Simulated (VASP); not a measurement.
**MgI2: single point with PBE**

MgI2:

```
CELL_PARAMETERS angstrom
4.15370 0.00000 0.00000
-2.07685 3.59721 0.00000
0.00000 0.00000 6.86200
ATOMIC_POSITIONS crystal
Mg 0.00000 0.00000 0.00000
I 0.33333 0.66667 0.75763
I 0.66667 0.33333 0.24237
```

| Item | Value |
| --- | --- |
| Program | VASP 6.6.1 |
| Task | single point |
| Functional | PBE |
| Potentials or basis | VASP PAW PBE potentials, release 64 (Mg, I) |
| Cutoff | 600 eV |
| k mesh | 6 × 6 × 4 |
| Occupations | gaussian, width 0.1 eV |
| Spin | no spin polarisation |

| Item | Value |
| --- | --- |
| Pressure | 1.2 GPa |
| Largest force | 0.028 eV/Å |
| Band gap on the k mesh | 3.51 eV (least direct gap 3.69 eV) |

Forces in eV/Å, atoms in the order of the input:
```
Mg   0.000  0.000  0.000
I    0.000  0.000 -0.028
I    0.000  0.000  0.028
```

Stress tensor (GPa, compression positive):
```
1.12 0.00 0.00
0.00 1.12 0.00
0.00 0.00 1.38
```

Levels at points of the mesh, in eV from the valence-band top:
```tsv
k point	band 6	band 7	band 8	band 9	band 10	band 11
(0.00, 0.00, 0.00)	-0.09	-0.09	0.00	3.69	4.75	6.67
(0.50, 0.00, 0.00)	-1.41	-0.92	-0.47	3.61	5.31	5.50
(0.00, 0.00, 0.50)	-0.38	-0.20	-0.20	4.63	4.84	6.49
(0.50, 0.00, 0.50)	-1.14	-0.81	-0.71	3.52	5.20	5.67
```

It took 41 s on 1 thread of Intel Xeon 8481C (shared host), peak memory 0.26 GiB.

Caveat: spin-orbit coupling is left out, which moves the levels of the heavy elements; this functional lacks dispersion, which binds layers or chains, so the pressure and a relaxed spacing across them are unreliable. A k mesh can miss the band edges.
